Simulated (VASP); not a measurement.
The system is Cd.

```
Cd
1.0
     3.00071    0.00000    0.00000
    -1.50036    2.59869    0.00000
     0.00000    0.00000    5.92616
Cd
2
Direct
  0.33333 0.66667 0.25000
  0.66667 0.33333 0.75000
```

Base run:

| Property | Result |
| --- | --- |
| Program | VASP 6.6.1 |
| Functional | PBE |
| Potentials or basis | VASP PAW PBE potentials, release 64 (Cd) |
| Cutoff | 520 eV |
| k mesh | 12 × 12 × 6 |
| Occupations | methfessel-paxton, width 0.2 eV |
| Spin | no spin polarisation |

Its results: band gap on the k mesh zero (bands 12 and 13 overlap by 4.11 eV); pressure 0.2 GPa.

After a change of settings the same cell gave: band gap on the k mesh zero (bands 12 and 13 overlap by 4.11 eV); pressure 1.2 GPa. Which change was it?
A. occupations from methfessel-paxton, width 0.2 eV to gaussian, width 0.1 eV; further incar settings from ALGO = Normal; EDIFF = 1e-06; NBANDS = 19 to ALGO = Normal; EDIFF = 1e-07; NBANDS = 19
B. occupations from methfessel-paxton, width 0.2 eV to gaussian, width 0.2 eV
C. occupations from methfessel-paxton, width 0.2 eV to gaussian, width 1 eV

C.

Caveats: so wide a smearing shifts energies and pressures (at least some runs).

Time and hardware: 12 timed runs behind this (PBE single point; inputs of 2 atoms) took 36 to 42 s of wall time each (median 40 s), on one MPI rank of Intel Xeon Platinum 8259CL (Skylake/Cascade Lake). Launch command: `mpirun -np 1 vasp_std > vasp.out`. The hosts were shared with other jobs.
